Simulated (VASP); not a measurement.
Wanted: the native input for a VASP 6.6.1 run.

* Task: single point
* Functional: PBEsol
* Potentials or basis: VASP PAW PBE potentials, release 64 (Ta_pv, B, Mo_sv)
* Cutoff: 520 eV
* k mesh: 14 × 14 × 14
* Occupations: gaussian, width 0.1 eV
* Spin: no spin polarisation
* Dipole correction: no
* Further INCAR settings: ALGO = Normal; EDIFF = 1e-06; NBANDS = 24

The structure of TaB2Mo lies in POSCAR:

```
TaB2Mo
1.0
    3.1281036810      0.0000000000      0.0000000000
    0.0000000000      1.5857059566      4.2669732086
    0.0000000000     -1.5857059566      4.2669732086
Ta B Mo
1 2 1
Direct
    0.0000000000      0.1418013983      0.1418013983
    0.5000000000      0.5624433973      0.5624433973
    0.0000000000      0.4308570136      0.4308570136
    0.5000000000      0.8648981908      0.8648981908
```

This cell differs from its parent crystal: strained.

One way to write it, as run:

INCAR

```
SYSTEM = TaB2Mo
PREC = Accurate ; ENCUT = 520
EDIFF = 1E-6 ; ISMEAR = 0
SIGMA = 0.1 ; LREAL = .FALSE.
LASPH = .TRUE. ; NELM = 100
ALGO = Normal ; ISIF = 2
LWAVE = .FALSE. ; LCHARG = .FALSE.
GGA = PS ; NBANDS = 24
```

KPOINTS

```
regular mesh
0
G
  14 14 14
  0 0 0
```

Potentials or basis: VASP PAW PBE potentials, release 64 (Ta_pv, B, Mo_sv).

Launch:

```console
$ cat potpaw_PBE.64/Ta_pv/POTCAR potpaw_PBE.64/B/POTCAR potpaw_PBE.64/Mo_sv/POTCAR > POTCAR
$ mpirun -np 1 vasp_std > vasp.out
```

It gave:

- Pressure: 3.9 GPa
- Largest force: 1.990 eV/Å

Caveat: the cell differs from its parent crystal (strained); the PAW data sets were made with another functional, which shifts forces and pressure a little.

Wall time 16 min on 1 thread of AMD EPYC 7R43 64-Core Processor (Zen 3), with other jobs on the host, peak memory 0.53 GiB.
